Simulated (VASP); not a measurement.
# Ru (P6_3/mmc) in VASP: further runs, part 2 of 2

VASP 6.6.1. The steps go on from the part before.

### 3 Single point, r2SCAN

This run uses another cell than the first one, of 8.64 Å³/atom.

POSCAR

```
Ru
1.0
    2.3193245249      0.0000000000      0.0000000000
   -1.1596622625      2.0085939582      0.0000000000
    0.0000000000      0.0000000000      3.7076827870
Ru
2
Direct
    0.3333333333      0.6666666667      0.2500000000
    0.6666666667      0.3333333333      0.7500000000
```

INCAR.step1

```
SYSTEM = Ru
ALGO = Normal
EDIFF = 1E-5
ENCUT = 620
GGA = PE
GGA_COMPAT = .FALSE.
ISMEAR = -1
LASPH = .TRUE.
LCHARG = .FALSE.
LREAL = .FALSE.
LWAVE = .TRUE.
NBANDS = 23
NELM = 120
PREC = Accurate
SIGMA = 0.08
```

INCAR.step2

```
SYSTEM = Ru
ALGO = Normal
EDIFF = 1E-6
ENCUT = 620
GGA_COMPAT = .FALSE.
ISIF = 2
ISMEAR = -1
ISTART = 1
LASPH = .TRUE.
LCHARG = .FALSE.
LMIXTAU = .TRUE.
LREAL = .FALSE.
LWAVE = .FALSE.
METAGGA = R2SCAN
NBANDS = 23
NELM = 120
PREC = Accurate
SIGMA = 0.08
```

KPOINTS

```
k-points
0
G
  16 16 9
  0 0 0
```

Potentials or basis: VASP PAW PBE potentials, release 64 (Ru_sv).

Started as:

```sh
cat potpaw_PBE.64/Ru_sv/POTCAR > POTCAR
cp INCAR.step1 INCAR
mpirun -np 1 vasp_std > vasp.out
cp INCAR.step2 INCAR
mpirun -np 1 vasp_std > vasp.out
```

OUTCAR:

```text
SYSTEM = Ru
   EDIFF = 1E-6
   ENCUT = 620
   ISIF = 2
   ISMEAR = -1
   ISTART = 1
   LASPH = .TRUE.
   LREAL = .FALSE.
   METAGGA = R2SCAN
   NELM = 120
   PREC = Accurate

 ion  position               nearest neighbor table
   1  0.333  0.667  0.250-   2 2.29   2 2.29   2 2.29   2 2.29   2 2.29   2 2.29
   2  0.667  0.333  0.750-   1 2.29   1 2.29   1 2.29   1 2.29   1 2.29   1 2.29

  LATTYP: Found a hexagonal cell.
 ALAT       =     2.3193245249
 C/A-ratio  =     1.5986045709

  Lattice vectors:

 A1 = (   2.3193245249,   0.0000000000,   0.0000000000)
 A2 = (  -1.1596622625,   2.0085939582,   0.0000000000)
 A3 = (   0.0000000000,   0.0000000000,   3.7076827870)

Analysis of symmetry for initial positions (statically):
=====================================================================
 Subroutine PRICEL returns:
 Original cell was already a primitive cell.

 Routine SETGRP: Setting up the symmetry group for a
 hexagonal supercell.

 Subroutine GETGRP returns: Found 24 space group operations
 (whereof 12 operations were pure point group operations)
 out of a pool of 24 trial point group operations.

The static configuration has the point symmetry D_3d.
 The point group associated with its full space group is D_6h.

Analysis of symmetry for dynamics (positions and initial velocities):
=====================================================================
 Subroutine PRICEL returns:
 Original cell was already a primitive cell.

 Routine SETGRP: Setting up the symmetry group for a
 hexagonal supercell.

 Subroutine GETGRP returns: Found 24 space group operations
 (whereof 12 operations were pure point group operations)
 out of a pool of 24 trial point group operations.

The dynamic configuration has the point symmetry D_3d.
 The point group associated with its full space group is D_6h.

 Subroutine INISYM returns: Found 24 space group operations
 (whereof 12 operations are pure point group operations),
 and found     1 'primitive' translations

----------------------------------------------------------------------------------------

                                     Primitive cell

  volume of cell :      17.2725

  direct lattice vectors                    reciprocal lattice vectors
     2.319324525  0.000000000  0.000000000     0.431160016  0.248930351  0.000000000
    -1.159662262  2.008593958  0.000000000     0.000000000  0.497860703  0.000000000
     0.000000000  0.000000000  3.707682787     0.000000000  0.000000000  0.269710236

  length of vectors
     2.319324525  2.319324525  3.707682787     0.497860703  0.497860703  0.269710236

  position of ions in fractional coordinates (direct lattice)
     0.333333333  0.666666667  0.250000000
     0.666666667  0.333333333  0.750000000

  ion indices of the primitive-cell ions
   primitive index   ion index
                 1           1
                 2           2

----------------------------------------------------------------------------------------

 KPOINTS: k-points

Automatic generation of k-mesh.
 Grid dimensions read from file:
 generate k-points for:   16   16    9

 Generating k-lattice:

  Cartesian coordinates                     Fractional coordinates (reciprocal lattice)
     0.026947501  0.015558147  0.000000000     0.062500000  0.000000000  0.000000000
     0.000000000  0.031116294  0.000000000     0.000000000  0.062500000  0.000000000
     0.000000000  0.000000000  0.029967804     0.000000000  0.000000000  0.111111111

  Length of vectors
     0.031116294  0.031116294  0.029967804

  Shift w.r.t. Gamma in fractional coordinates (k-lattice)
     0.000000000  0.000000000  0.000000000

 Subroutine IBZKPT returns following result:
 ===========================================

 Found    150 irreducible k-points:

 Following reciprocal coordinates:
            Coordinates               Weight
  0.000000  0.000000  0.000000      1.000000
  0.062500  0.000000  0.000000      6.000000
  0.125000  0.000000  0.000000      6.000000
  0.187500  0.000000  0.000000      6.000000
  0.250000  0.000000  0.000000      6.000000
  0.312500  0.000000  0.000000      6.000000
[... 16 lines left out ...]
  0.187500  0.187500  0.000000      6.000000
  0.250000  0.187500  0.000000     12.000000
 [... further k-points ...]
   k-points           NKPTS =    150   k-points in BZ     NKDIM =    150   number of bands    NBANDS=     23
   number of dos      NEDOS =    301   number of ions     NIONS =      2
   total plane-waves  NPLWV =  12000
   dimension x,y,z NGX =    20 NGY =   20 NGZ =   30
   dimension x,y,z NGXF=    40 NGYF=   40 NGZF=   60
   ions per type =               2
   NGX,Y,Z   is equivalent  to a cutoff of  14.34, 14.34, 13.45 a.u.
   NGXF,Y,Z  is equivalent  to a cutoff of  28.67, 28.67, 26.90 a.u.
 SYSTEM =  Ru
   PREC   = accura    normal or accurate (medium, high low for compatibility)
   ISTART =      1    job   : 0-new  1-cont  2-samecut
   ICHARG =      0    charge: 1-file 2-atom 10-const
   ISPIN  =      1    spin polarized calculation?
   LNONCOLLINEAR =      F non collinear calculations
   LSORBIT =      F    spin-orbit coupling
   LASPH  =      T    aspherical Exc in radial PAW
   ENCUT  =  620.0 eV  45.57 Ry    6.75 a.u.   4.71  4.71  7.53*2*pi/ulx,y,z
   NELM   =    120;   NELMIN=  2; NELMDL=  0     # of ELM steps
   EDIFF  = 0.1E-05   stopping-criterion for ELM
   LREAL  =      F    real-space projection
   EDIFFG = 0.1E-04   stopping-criterion for IOM
   NSW    =      0    number of steps for IOM
   IBRION =     -1    ionic relax: 0-MD 1-quasi-New 2-CG
   NFREE  =      0    steps in history (QN), initial steepest desc. (CG)
   ISIF   =      2    stress and relaxation
   ISYM   =      2    0-nonsym 1-usesym 2-fastsym
   POTIM  = 0.5000    time-step for ionic-motion
   TEBEG  =    0.0;   TEEND  =   0.0 temperature during run
   PSTRESS=    0.0 pullay stress
   NELECT =      32.0000    total number of electrons
   NUPDOWN=      -1.0000    fix difference up-down
   EMIN   =  10.00;   EMAX   =-10.00  energy-range for DOS
   EFERMI =   0.00;   METHOD = LEGACY
   ISMEAR =    -1;   SIGMA  =   0.08  broadening in eV -4-tet -1-fermi 0-gaus
   EFERMI_NEDOS =   21; number of points for ismear=-14 and -15
   IALGO  =     38    algorithm
   IMIX   =      4    mixing-type and parameters
     AMIX     =   0.40;   BMIX     =  1.00
     AMIX_MAG =   1.60;   BMIX_MAG =  1.00
  volume/ion in A,a.u.               =       8.64        58.28
  Fermi-wavevector in a.u.,A,eV,Ry     =   2.010664  3.799603 55.005198  4.042768
  Thomas-Fermi vector in A             =   3.023595
   LORBIT       =      0    0 simple, 1 ext, 2 COOP (PROOUT), +10 PAW based schemes
   METAGGA = R2SCAN    functional components
   LHFCALC =     F    Hartree Fock is set to
   AEXX    =    0.0000 exact exchange contribution
   IVDW    =     0    specifies the selected vdW correction
   LEPSILON=     F    determine dielectric tensor
   LRPA    =     F    only Hartree local field effects (RPA)
 non-spin polarized calculation
  energy-cutoff  :      620.00
  volume of cell :       17.27
 maximum number of plane-waves:       621
 NGX is ok and might be reduce to    20

 number of electron      31.9999993 magnetization

 Free energy of the ion-electron system (eV)
  ---------------------------------------------------
  ext. energy  EPLUGINS =         0.00000000
  ---------------------------------------------------
  free energy    TOTEN  =       -42.44360003 eV

  energy without entropy =      -42.42409468  energy(sigma->0) =      -42.43384735

 E-fermi :  26.7198     XC(G=0): -18.9937

 val. band max:       26.7104683762   @ k =   0.3125   0.0000   0.2222
 cond. band min:      26.7719440554   @ k =   0.4375   0.0000   0.3333
 fundamental gap:      0.0614756792
 Fermi energy:        26.7197890927

 k-point     1 :       0.0000    0.0000    0.0000
  band No.  band energies     occupation
      1     -50.7325      2.00000
      2     -49.5051      2.00000
      3     -21.8658      2.00000
      4     -17.9496      2.00000
      5     -17.9496      2.00000
      6     -17.3226      2.00000
[... 15 lines left out ...]
     22      43.0534      0.00000
     23      43.9327      0.00000
[... 575 lines left out ...]
      1     -49.7953      2.00000
      2     -49.2086      2.00000
      3     -20.4575      2.00000
      4     -20.2719      2.00000
      5     -20.1463      2.00000
      6     -18.9994      2.00000
[... 15 lines left out ...]
     22      44.3410      0.00000
     23      44.3575      0.00000

 [... further k-points ...]

------------------------ aborting loop because EDIFF is reached ----------------------------------------

  FORCE on cell =-STRESS in cart. coord.  units (eV):
  Direction    XX          YY          ZZ          XY          YZ          ZX
  --------------------------------------------------------------------------------------
  -------------------------------------------------------------------------------------
  Total       45.3620396     45.3620396     45.3429815     -0.0000000     -0.0000000      0.0000000
  in kB     4207.7207768   4207.7207768   4205.9529739     -0.0000001     -0.0000000      0.0000000
  external PRESSURE =    4207.1315092 kB  Pullay stress =       0.0000000 kB

 VOLUME and BASIS-vectors are now :
 -----------------------------------------------------------------------------
  energy-cutoff  :      620.00
  volume of cell :       17.27
      direct lattice vectors                 reciprocal lattice vectors
     2.319324525  0.000000000  0.000000000     0.431160016  0.248930351  0.000000000
    -1.159662262  2.008593958  0.000000000     0.000000000  0.497860703  0.000000000
     0.000000000  0.000000000  3.707682787     0.000000000  0.000000000  0.269710236

 POSITION                                       TOTAL-FORCE (eV/Angst)
 -----------------------------------------------------------------------------------
     -0.00000      1.33906      0.92692         0.000000     -0.000000      0.000000
      1.15966      0.66953      2.78076        -0.000000      0.000000      0.000000
 -----------------------------------------------------------------------------------
    total drift:                               -0.000000      0.000000     -0.000000

  FREE ENERGIE OF THE ION-ELECTRON SYSTEM (eV)
  ---------------------------------------------------
  free  energy   TOTEN  =       -42.4436000319 eV

  energy  without entropy=      -42.4240946780  energy(sigma->0) =      -42.43384735
```

Run time: 3 min. Hardware: 1 thread of Intel Xeon Platinum 8259CL at 2.50GHz (Skylake/Cascade Lake), shared host; peak memory 0.18 GiB.

What came out:

| Item | Value |
| --- | --- |
| Free energy | -42.4436 eV |
| Pressure | 420.7 GPa |
| Band gap on the k mesh | zero (bands 16 and 17 overlap by 6.71 eV) |

Caveat: the cell stands under pressure; the PAW data sets were made with another functional, which shifts forces and pressure a little.

### 4 Single point, r2SCAN (7.42 Å³/atom)

This run uses another cell than the first one, of 7.42 Å³/atom.

POSCAR

```
Ru
1.0
    2.1997138999      0.0000000000      0.0000000000
   -1.0998569500      1.9050081184      0.0000000000
    0.0000000000      0.0000000000      3.5422232447
Ru
2
Direct
    0.3333333333      0.6666666667      0.2500000000
    0.6666666667      0.3333333333      0.7500000000
```

INCAR.step1

```
PREC     = Accurate       # precision mode
ENCUT    = 620            # plane-wave cutoff, eV
ISMEAR   = -1             # smearing method
SIGMA    = 0.08           # smearing width, eV
LREAL    = False          # projectors in reciprocal space
LASPH    = True           # aspherical terms in the spheres
NELM     = 120            # most SCF steps
NBANDS   = 23             # bands
GGA      = PE             # functional
ALGO     = Normal         # electronic algorithm
EDIFF    = 1E-5           # SCF threshold, eV
LWAVE    = True           # write WAVECAR
LCHARG   = False          # write CHGCAR
GGA_COMPAT= False
```

INCAR.step2

```
PREC     = Accurate       # precision mode
ENCUT    = 620            # plane-wave cutoff, eV
EDIFF    = 1E-6           # SCF threshold, eV
ISMEAR   = -1             # smearing method
SIGMA    = 0.08           # smearing width, eV
LREAL    = False          # projectors in reciprocal space
LASPH    = True           # aspherical terms in the spheres
NELM     = 120            # most SCF steps
ALGO     = Normal         # electronic algorithm
ISIF     = 2              # what is computed and relaxed
LWAVE    = False          # write WAVECAR
LCHARG   = False          # write CHGCAR
METAGGA  = R2SCAN         # meta-GGA
LMIXTAU  = True         
NBANDS   = 23             # bands
ISTART   = 1            
GGA_COMPAT= False
```

KPOINTS

```
regular mesh
0
Gamma
  16 16 9
```

Potentials or basis: VASP PAW PBE potentials, release 64 (Ru_sv).

Started as:

```sh
cat potpaw_PBE.64/Ru_sv/POTCAR > POTCAR
cp INCAR.step1 INCAR
mpirun -np 1 vasp_std > vasp.out
cp INCAR.step2 INCAR
mpirun -np 1 vasp_std > vasp.out
```

OUTCAR:

```text
PREC = Accurate
   ENCUT = 620
   EDIFF = 1E-6
   ISMEAR = -1
   LREAL = False
   LASPH = True
   NELM = 120
   ISIF = 2
   METAGGA = R2SCAN
   ISTART = 1

 ion  position               nearest neighbor table
   1  0.333  0.667  0.250-   2 2.18   2 2.18   2 2.18   2 2.18   2 2.18   2 2.18
   2  0.667  0.333  0.750-   1 2.18   1 2.18   1 2.18   1 2.18   1 2.18   1 2.18

  LATTYP: Found a hexagonal cell.
 ALAT       =     2.1997138999
 C/A-ratio  =     1.6103108885

[... 813 lines left out ...]
 [... further k-points ...]

------------------------ aborting loop because EDIFF is reached ----------------------------------------

  FORCE on cell =-STRESS in cart. coord.  units (eV):
  Direction    XX          YY          ZZ          XY          YZ          ZX
  --------------------------------------------------------------------------------------
  -------------------------------------------------------------------------------------
  Total       72.0068559     72.0068559     71.9965748     -0.0000000      0.0000000      0.0000000
  in kB     7772.2269248   7772.2269250   7771.1172134     -0.0000002      0.0000000      0.0000000
  external PRESSURE =    7771.8570211 kB  Pullay stress =       0.0000000 kB

 VOLUME and BASIS-vectors are now :
 -----------------------------------------------------------------------------
  energy-cutoff  :      620.00
  volume of cell :       14.84
      direct lattice vectors                 reciprocal lattice vectors
     2.199713900  0.000000000  0.000000000     0.454604574  0.262466073  0.000000000
    -1.099856950  1.905008118  0.000000000     0.000000000  0.524932146  0.000000000
     0.000000000  0.000000000  3.542223245     0.000000000  0.000000000  0.282308576

 POSITION                                       TOTAL-FORCE (eV/Angst)
 -----------------------------------------------------------------------------------
     -0.00000      1.27001      0.88556        -0.000000      0.000000      0.000000
      1.09986      0.63500      2.65667         0.000000      0.000000      0.000000
 -----------------------------------------------------------------------------------
    total drift:                               -0.000000      0.000000     -0.000000

  FREE ENERGIE OF THE ION-ELECTRON SYSTEM (eV)
  ---------------------------------------------------
  free  energy   TOTEN  =       -33.6296536890 eV

  energy  without entropy=      -33.6104538098  energy(sigma->0) =      -33.62005375
```

OUTCAR.step1:

```text
PREC = Accurate
   ENCUT = 620
   ISMEAR = -1
   LREAL = False
   LASPH = True
[... 848 lines left out ...]
     -0.00000      1.27001      0.88556         0.000000      0.000000      0.000000
      1.09986      0.63500      2.65667        -0.000000      0.000000      0.000000
 -----------------------------------------------------------------------------------
    total drift:                               -0.000000      0.000000     -0.000000

  FREE ENERGIE OF THE ION-ELECTRON SYSTEM (eV)
  ---------------------------------------------------
  free  energy   TOTEN  =        -0.8125601421 eV

  energy  without entropy=       -0.7932768147  energy(sigma->0) =       -0.80291848
```

OSZICAR.step1:

```text
N       E                     dE             d eps       ncg     rms          rms(c)
DAV:   1     0.499380513575E+03    0.49938E+03   -0.22539E+04  6924   0.204E+03
DAV:   2     0.126983278728E+02   -0.48668E+03   -0.46590E+03  7544   0.638E+02
DAV:   3    -0.121248067709E+01   -0.13911E+02   -0.13801E+02  8055   0.121E+02
DAV:   4    -0.130525969156E+01   -0.92779E-01   -0.92765E-01  8055   0.104E+01
DAV:   5    -0.130624644893E+01   -0.98676E-03   -0.98674E-03  8139   0.102E+00    0.850E+01
DAV:   6    -0.945479046506E+00    0.36077E+00   -0.21924E-01  7873   0.584E+00    0.456E+01
DAV:   7    -0.816548786523E+00    0.12893E+00   -0.13110E-01  7418   0.434E+00    0.231E+00
DAV:   8    -0.812521568896E+00    0.40272E-02   -0.15791E-02  7600   0.157E+00    0.955E-02
DAV:   9    -0.812564189426E+00   -0.42621E-04   -0.13474E-04  8531   0.123E-01    0.170E-02
DAV:  10    -0.812560142127E+00    0.40473E-05   -0.69533E-06  5235   0.350E-02
   1 F= -.81256014E+00 E0= -.80291848E+00  d E =-.192833E-01
```

It took 2.9 min on 1 thread of Intel Xeon Platinum 8259CL at 2.50GHz (Skylake/Cascade Lake), shared host; peak memory 0.17 GiB.

The run converged, but its numbers aren't listed here, since they failed a check.

Caveat: the cell stands under pressure; the PAW data sets were made with another functional, which shifts forces and pressure a little.

The gap in the log of VASP goes by the Fermi energy; the results here count the filled bands.